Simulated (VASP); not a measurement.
NiO: single point with PBE

The system is NiO.

```
Ni O
1.0
     1.49091    0.86078    2.43444
    -1.49091    0.86078    2.43444
     0.00000   -1.72156    2.43444
Ni O
1 1
Direct
  0.00000 0.00000 0.00000
  0.50000 0.50000 0.50000
```

```yaml
Program: VASP 6.6.1
Task: single point
Functional: PBE
Potentials_or_basis: VASP PAW PBE potentials, release 64 (Ni, O)
Cutoff: 520 eV
k_mesh: 14 × 14 × 14
Occupations: gaussian, width 0.05 eV
Spin: no spin polarisation
```

* Pressure: -7.5 GPa
* Band gap on the k mesh: zero (band 8 reaches 8.68 eV, above the bottom of band 9 at 5.97 eV)

Levels at points of the mesh, in eV from the Fermi level:
| k point | band 6 | band 7 | band 8 | band 9 | band 10 | band 11 |
| --- | --- | --- | --- | --- | --- | --- |
| (0.00, 0.00, 0.00) | -1.73 | -1.73 | -1.42 | -1.42 | 1.55 | 17.82 |
| (0.50, 0.00, 0.00) | -0.95 | -0.60 | 1.28 | 1.28 | 5.67 | 9.85 |
| (0.50, 0.50, 0.00) | -1.05 | -0.70 | -0.70 | -0.59 | 6.32 | 10.42 |
| (0.50, 0.50, 0.50) | -0.95 | -0.60 | 1.28 | 1.28 | 5.67 | 9.85 |

Run time: 24 s on 1 thread of Intel(R) Xeon(R) 6975P-C (Granite Rapids) (shared host), peak memory 0.2 GiB.

Caveat: the run has no spin polarisation; semilocal functionals often make such compounds metallic where correlation or magnetic order opens a gap, which also shifts bond lengths. Spin polarisation is off, so any magnetic state and its effect on volume and gap are missing.
